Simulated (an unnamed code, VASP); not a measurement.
## AlH9C3: VASP beside the unnamed code

```xyz
13
Lattice="15.0000 0.0000 0.0000 0.0000 15.5000 0.0000 0.0000 0.0000 16.0000" Properties=species:S:1:pos:R:3 pbc="T T T"
Al    7.5177    7.7513    8.0029
C     9.4761    7.7461    7.9759
C     6.5252    9.4403    8.0067
C     6.5206    6.0651    8.0211
H     9.8656    7.6969    9.0096
H     9.8915    6.8723    7.4480
H     9.9022    8.6567    7.5249
H     6.0615    9.6144    7.0186
H     5.6945    9.4294    8.7323
H     7.1557   10.3168    8.2240
H     6.0061    5.9114    7.0553
H     7.1560    5.1821    8.1930
H     5.7273    6.0671    8.7878
```

Alike in both runs: functional PBEsol; k mesh 1 × 1 × 1; occupations gaussian, width 0.005 eV; no spin polarisation.

The unnamed code relaxed the structure, and its values are those at the end. VASP's run is a single point on that final structure, the one shown.

```csv
,VASP,unnamed code
version,VASP 6.6.1,unnamed code
potentials or method,"VASP PAW PBE potentials, release 64 (Al, C, H)","scalar-relativistic, plane waves, PAW"
plane-wave cutoff (eV),520,420
valence electrons in the cell,24,24
```

|  | VASP | unnamed code | unnamed code less VASP |
| --- | --- | --- | --- |
| gap on the k mesh at the Fermi level (eV) | 5.09 | 5.09 | +0.007 |
| rms of the force components (eV/Å) | 0.018 | 0.001 | -0.0177 |

VASP's potentials were made for PBE, not for PBEsol. With one functional, cell and mesh, what is left measures potentials, basis and numerics.
